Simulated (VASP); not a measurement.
# GaP (F-43m) in VASP: further runs

Runs on GaP. Level: PBE. Tasks: single point.

Program: VASP 6.6.1. These are calculated values, not measurements. Logs are shortened: lines on timing, memory, paths and dates and some standing lists are left out, and cuts for length are marked.

**Experimental background.**

“Stacking defects in GaP nanowires: Electronic structure and optical properties”, 2018, arxiv:1810.01194 quotes, for a bulk crystal of GaP at 10 K: band gap 2.34 eV (indirect).

The results are compared with them further down.

## (1) The cell of the first run

It takes space group F-43m (No. 216, cubic). Conventional cell: a = 5.505 Å, b = 5.505 Å, c = 5.505 Å, α = 90.00°, β = 90.00°, γ = 90.00°. Ga (site symmetry -43m) has 4 P at 2.38 Å within 3.1 Å. P (site symmetry -43m) has 4 Ga at 2.38 Å within 3.1 Å.

## (2) Single point, PBE

File INCAR:

```
  PREC = Accurate
  ENCUT = 500
  EDIFF = 1E-6
  ISMEAR = 0
  SIGMA = 0.05
  LREAL = F
  LASPH = T
  NELM = 120
  ALGO = Normal
  ISIF = 2
  LWAVE = F
  LCHARG = T
  GGA = PE
  LELF = T
  LVHAR = T
  NBANDS = 16
  GGA_COMPAT = F
```

File KPOINTS:

```
Automatic mesh
0
Gamma
  8 8 8
```

File POSCAR:

```
GaP
1.0
    0.0000000000      2.7525368112      2.7525368112
    2.7525368112      0.0000000000      2.7525368112
    2.7525368112      2.7525368112      0.0000000000
Ga P
1 1
Direct
    0.0000000000      0.0000000000      0.0000000000
    0.7500000000      0.7500000000      0.7500000000
```

Potentials or basis: VASP PAW PBE potentials, release 64 (Ga_d, P).

Launch:

```bash
cat potpaw_PBE.64/Ga_d/POTCAR potpaw_PBE.64/P/POTCAR > POTCAR
mpirun -np 1 vasp_std > vasp.out
```

OUTCAR:

```text
PREC = Accurate
   ENCUT = 500
   EDIFF = 1E-6
   ISMEAR = 0
   LREAL = F
   LASPH = T
   NELM = 120
   ISIF = 2
   GGA = PE

 ion  position               nearest neighbor table
   1  0.000  0.000  0.000-   2 2.38   2 2.38   2 2.38   2 2.38
   2  0.750  0.750  0.750-   1 2.38   1 2.38   1 2.38   1 2.38

  LATTYP: Found a face centered cubic cell.
 ALAT       =     5.5050736224

  Lattice vectors:

 A1 = (   0.0000000000,   2.7525368112,   2.7525368112)
 A2 = (   2.7525368112,   0.0000000000,   2.7525368112)
 A3 = (   2.7525368112,   2.7525368112,   0.0000000000)

Analysis of symmetry for initial positions (statically):
=====================================================================
 Subroutine PRICEL returns:
 Original cell was already a primitive cell.

 Routine SETGRP: Setting up the symmetry group for a
 face centered cubic supercell.

 Subroutine GETGRP returns: Found 24 space group operations
 (whereof 24 operations were pure point group operations)
 out of a pool of 48 trial point group operations.

The static configuration has the point symmetry T_d .

Analysis of symmetry for dynamics (positions and initial velocities):
=====================================================================
 Subroutine PRICEL returns:
 Original cell was already a primitive cell.

 Routine SETGRP: Setting up the symmetry group for a
 face centered cubic supercell.

 Subroutine GETGRP returns: Found 24 space group operations
 (whereof 24 operations were pure point group operations)
 out of a pool of 48 trial point group operations.

The dynamic configuration has the point symmetry T_d .

 Subroutine INISYM returns: Found 24 space group operations
 (whereof 24 operations are pure point group operations),
 and found     1 'primitive' translations

----------------------------------------------------------------------------------------

                                     Primitive cell

  volume of cell :      41.7090

  direct lattice vectors                    reciprocal lattice vectors
     0.000000000  2.752536811  2.752536811    -0.181650613  0.181650613  0.181650613
     2.752536811  0.000000000  2.752536811     0.181650613 -0.181650613  0.181650613
     2.752536811  2.752536811  0.000000000     0.181650613  0.181650613 -0.181650613

  length of vectors
     3.892674889  3.892674889  3.892674889     0.314628092  0.314628092  0.314628092

  position of ions in fractional coordinates (direct lattice)
     0.000000000  0.000000000  0.000000000
     0.750000000  0.750000000  0.750000000

  ion indices of the primitive-cell ions
   primitive index   ion index
                 1           1
                 2           2

----------------------------------------------------------------------------------------

 KPOINTS: Automatic mesh

Automatic generation of k-mesh.
 Grid dimensions read from file:
 generate k-points for:    8    8    8

 Generating k-lattice:

  Cartesian coordinates                     Fractional coordinates (reciprocal lattice)
    -0.022706327  0.022706327  0.022706327     0.125000000  0.000000000  0.000000000
     0.022706327 -0.022706327  0.022706327     0.000000000  0.125000000  0.000000000
     0.022706327  0.022706327 -0.022706327     0.000000000  0.000000000  0.125000000

  Length of vectors
     0.039328511  0.039328511  0.039328511

  Shift w.r.t. Gamma in fractional coordinates (k-lattice)
     0.000000000  0.000000000  0.000000000

 Subroutine IBZKPT returns following result:
 ===========================================

 Found     29 irreducible k-points:

 Following reciprocal coordinates:
            Coordinates               Weight
  0.000000  0.000000  0.000000      1.000000
  0.125000  0.000000  0.000000      8.000000
  0.250000  0.000000  0.000000      8.000000
  0.375000  0.000000  0.000000      8.000000
  0.500000  0.000000  0.000000      4.000000
  0.125000  0.125000  0.000000      6.000000
[... 16 lines left out ...]
  0.500000  0.250000  0.125000     48.000000
 -0.375000  0.250000  0.125000     24.000000
 [... further k-points ...]
   k-points           NKPTS =     29   k-points in BZ     NKDIM =     29   number of bands    NBANDS=     16
   number of dos      NEDOS =    301   number of ions     NIONS =      2
   total plane-waves  NPLWV =  21952
   dimension x,y,z NGX =    28 NGY =   28 NGZ =   28
   dimension x,y,z NGXF=    56 NGYF=   56 NGZF=   56
   ions per type =               1   1
   NGX,Y,Z   is equivalent  to a cutoff of  11.96, 11.96, 11.96 a.u.
   NGXF,Y,Z  is equivalent  to a cutoff of  23.92, 23.92, 23.92 a.u.
 SYSTEM =  unknown system
   PREC   = accura    normal or accurate (medium, high low for compatibility)
   ISTART =      0    job   : 0-new  1-cont  2-samecut
   ICHARG =      2    charge: 1-file 2-atom 10-const
   ISPIN  =      1    spin polarized calculation?
   LNONCOLLINEAR =      F non collinear calculations
   LSORBIT =      F    spin-orbit coupling
   LASPH  =      T    aspherical Exc in radial PAW
   ENCUT  =  500.0 eV  36.75 Ry    6.06 a.u.   7.10  7.10  7.10*2*pi/ulx,y,z
   NELM   =    120;   NELMIN=  2; NELMDL= -5     # of ELM steps
   EDIFF  = 0.1E-05   stopping-criterion for ELM
   LREAL  =      F    real-space projection
   EDIFFG = 0.1E-04   stopping-criterion for IOM
   NSW    =      0    number of steps for IOM
   IBRION =     -1    ionic relax: 0-MD 1-quasi-New 2-CG
   NFREE  =      0    steps in history (QN), initial steepest desc. (CG)
   ISIF   =      2    stress and relaxation
   ISYM   =      2    0-nonsym 1-usesym 2-fastsym
   POTIM  = 0.5000    time-step for ionic-motion
   TEBEG  =    0.0;   TEEND  =   0.0 temperature during run
   PSTRESS=    0.0 pullay stress
   NELECT =      18.0000    total number of electrons
   NUPDOWN=      -1.0000    fix difference up-down
   EMIN   =  10.00;   EMAX   =-10.00  energy-range for DOS
   EFERMI =   0.00;   METHOD = LEGACY
   ISMEAR =     0;   SIGMA  =   0.05  broadening in eV -4-tet -1-fermi 0-gaus
   EFERMI_NEDOS =   21; number of points for ismear=-14 and -15
   IALGO  =     38    algorithm
   IMIX   =      4    mixing-type and parameters
     AMIX     =   0.40;   BMIX     =  1.00
     AMIX_MAG =   1.60;   BMIX_MAG =  1.00
  volume/ion in A,a.u.               =      20.85       140.73
  Fermi-wavevector in a.u.,A,eV,Ry     =   1.237150  2.337875 20.824279  1.530541
  Thomas-Fermi vector in A             =   2.371730
   LORBIT       =      0    0 simple, 1 ext, 2 COOP (PROOUT), +10 PAW based schemes
   GGA     = PE    functional components
   LHFCALC =     F    Hartree Fock is set to
   AEXX    =    0.0000 exact exchange contribution
   IVDW    =     0    specifies the selected vdW correction
   LEPSILON=     F    determine dielectric tensor
   LRPA    =     F    only Hartree local field effects (RPA)
 non-spin polarized calculation
 Gauss-broadening in eV      SIGMA  =   0.05
  energy-cutoff  :      500.00
  volume of cell :       41.71
 maximum number of plane-waves:      1067
   NGX = 15   NGY = 15   NGZ = 15

 number of electron      18.0000010 magnetization

 Free energy of the ion-electron system (eV)
  ---------------------------------------------------
  ext. energy  EPLUGINS =         0.00000000
  ---------------------------------------------------
  free energy    TOTEN  =        -9.12545983 eV

  energy without entropy =       -9.12545983  energy(sigma->0) =       -9.12545983

 E-fermi :   4.6088     XC(G=0):  -9.6975

 val. band max:        4.3520115610   @ k =   0.0000   0.0000   0.0000
 cond. band min:       5.9320283231   @ k =   0.0000   0.0000   0.0000
 fundamental gap:      1.5800167621
 Fermi energy:         4.6087764861

 k-point     1 :       0.0000    0.0000    0.0000
  band No.  band energies     occupation
      1     -10.1517      2.00000
      2     -10.1517      2.00000
      3     -10.1517      2.00000
      4     -10.0608      2.00000
      5     -10.0608      2.00000
      6      -7.9190      2.00000
[... 8 lines left out ...]
     15      14.0977      0.00000
     16      14.0977      0.00000

 k-point     2 :       0.1250    0.0000    0.0000
  band No.  band energies     occupation
      1     -10.1635      2.00000
      2     -10.1475      2.00000
      3     -10.1475      2.00000
      4     -10.0608      2.00000
      5     -10.0608      2.00000
      6      -7.7245      2.00000
[... 8 lines left out ...]
     15      13.4918      0.00000
     16      13.9124      0.00000

 k-point     3 :       0.2500    0.0000    0.0000
  band No.  band energies     occupation
      1     -10.1900      2.00000
      2     -10.1384      2.00000
      3     -10.1384      2.00000
      4     -10.0597      2.00000
      5     -10.0597      2.00000
      6      -7.1739      2.00000
[... 8 lines left out ...]
     15      13.3077      0.00000
     16      14.1987      0.00000

 k-point     4 :       0.3750    0.0000    0.0000
  band No.  band energies     occupation
      1     -10.2142      2.00000
      2     -10.1314      2.00000
      3     -10.1314      2.00000
      4     -10.0563      2.00000
      5     -10.0563      2.00000
      6      -6.4105      2.00000
[... 8 lines left out ...]
     15      14.4637      0.00000
     16      14.4637      0.00000

 k-point     5 :       0.5000    0.0000    0.0000
  band No.  band energies     occupation
      1     -10.2237      2.00000
      2     -10.1292      2.00000
      3     -10.1292      2.00000
      4     -10.0542      2.00000
      5     -10.0542      2.00000
      6      -5.9496      2.00000
[... 8 lines left out ...]
     15      15.9422      0.00000
     16      15.9422      0.00000

 k-point     6 :       0.1250    0.1250    0.0000
  band No.  band energies     occupation
      1     -10.1714      2.00000
      2     -10.1434      2.00000
      3     -10.1434      2.00000
      4     -10.0645      2.00000
      5     -10.0580      2.00000
      6      -7.6599      2.00000
[... 8 lines left out ...]
     15      14.2663      0.00000
     16      14.3389      0.00000

 k-point     7 :       0.2500    0.1250    0.0000
  band No.  band energies     occupation
      1     -10.1924      2.00000
      2     -10.1357      2.00000
      3     -10.1339      2.00000
      4     -10.0671      2.00000
      5     -10.0552      2.00000
      6      -7.2264      2.00000
[... 8 lines left out ...]
     15      14.3344      0.00000
     16      15.3488      0.00000

 k-point     8 :       0.3750    0.1250    0.0000
  band No.  band energies     occupation
      1     -10.2136      2.00000
      2     -10.1296      2.00000
      3     -10.1259      2.00000
      4     -10.0655      2.00000
      5     -10.0527      2.00000
      6      -6.5157      2.00000
[... 8 lines left out ...]
     15      15.0901      0.00000
     16      15.1626      0.00000

 k-point     9 :       0.5000    0.1250    0.0000
  band No.  band energies     occupation
      1     -10.2252      2.00000
      2     -10.1270      2.00000
      3     -10.1232      2.00000
      4     -10.0602      2.00000
      5     -10.0530      2.00000
      6      -5.8719      2.00000
[... 8 lines left out ...]
     15      15.9437      0.00000
     16      16.1234      0.00000
[... 172 lines left out ...]
 k-point    19 :       0.5000    0.3750    0.0000
  band No.  band energies     occupation
      1     -10.2505      2.00000
      2     -10.1011      2.00000
      3     -10.0972      2.00000
      4     -10.0861      2.00000
      5     -10.0441      2.00000
      6      -5.2919      2.00000
[... 8 lines left out ...]
     15      16.2752      0.00000
     16      17.3666      0.00000

 k-point    20 :      -0.3750    0.3750    0.0000
  band No.  band energies     occupation
      1     -10.2431      2.00000
      2     -10.1100      2.00000
      3     -10.1009      2.00000
      4     -10.0778      2.00000
      5     -10.0497      2.00000
      6      -5.1276      2.00000
[... 8 lines left out ...]
     15      14.7021      0.00000
     16      18.7719      0.00000

 k-point    21 :       0.5000    0.5000    0.0000
  band No.  band energies     occupation
      1     -10.2579      2.00000
      2     -10.0928      2.00000
      3     -10.0928      2.00000
      4     -10.0923      2.00000
      5     -10.0412      2.00000
      6      -5.0903      2.00000
[... 8 lines left out ...]
     15      16.6832      0.00000
     16      17.2187      0.00000

 k-point    22 :       0.3750    0.2500    0.1250
  band No.  band energies     occupation
      1     -10.2112      2.00000
      2     -10.1275      2.00000
      3     -10.1240      2.00000
      4     -10.0703      2.00000
      5     -10.0526      2.00000
      6      -6.7049      2.00000
[... 8 lines left out ...]
     15      15.3556      0.00000
     16      16.5830      0.00000

 k-point    23 :       0.5000    0.2500    0.1250
  band No.  band energies     occupation
      1     -10.2251      2.00000
      2     -10.1241      2.00000
      3     -10.1157      2.00000
      4     -10.0684      2.00000
      5     -10.0527      2.00000
      6      -5.9872      2.00000
[... 8 lines left out ...]
     15      15.7336      0.00000
     16      17.0509      0.00000

 k-point    24 :      -0.3750    0.2500    0.1250
  band No.  band energies     occupation
      1     -10.2303      2.00000
      2     -10.1236      2.00000
      3     -10.1128      2.00000
      4     -10.0652      2.00000
      5     -10.0542      2.00000
      6      -5.5607      2.00000
[... 8 lines left out ...]
     15      16.2471      0.00000
     16      16.6890      0.00000

 [... further k-points ...]

------------------------ aborting loop because EDIFF is reached ----------------------------------------

  FORCE on cell =-STRESS in cart. coord.  units (eV):
  Direction    XX          YY          ZZ          XY          YZ          ZX
  --------------------------------------------------------------------------------------
  -------------------------------------------------------------------------------------
  Total       -0.0094250     -0.0094250     -0.0094250      0.0000000      0.0000000      0.0000000
  in kB       -0.3620446     -0.3620446     -0.3620446      0.0000000      0.0000000      0.0000000
  external PRESSURE =      -0.3620446 kB  Pullay stress =       0.0000000 kB

 VOLUME and BASIS-vectors are now :
 -----------------------------------------------------------------------------
  energy-cutoff  :      500.00
  volume of cell :       41.71
      direct lattice vectors                 reciprocal lattice vectors
     0.000000000  2.752536811  2.752536811    -0.181650613  0.181650613  0.181650613
     2.752536811  0.000000000  2.752536811     0.181650613 -0.181650613  0.181650613
     2.752536811  2.752536811  0.000000000     0.181650613  0.181650613 -0.181650613

 POSITION                                       TOTAL-FORCE (eV/Angst)
 -----------------------------------------------------------------------------------
      0.00000      0.00000      0.00000         0.000000      0.000000      0.000000
      4.12881      4.12881      4.12881        -0.000000     -0.000000     -0.000000
 -----------------------------------------------------------------------------------
    total drift:                               -0.000001     -0.000001     -0.000001

  FREE ENERGIE OF THE ION-ELECTRON SYSTEM (eV)
  ---------------------------------------------------
  free  energy   TOTEN  =        -9.1254598265 eV

  energy  without entropy=       -9.1254598265  energy(sigma->0) =       -9.12545983
```

It used 19 s of CPU time on 1 thread of Intel Xeon 8481C, on a shared host.

Results:

- Free energy: -9.1255 eV
- Pressure: 0.0 GPa
- Band gap on the k mesh: 1.58 eV

(Part 1 of 2 ends here.)
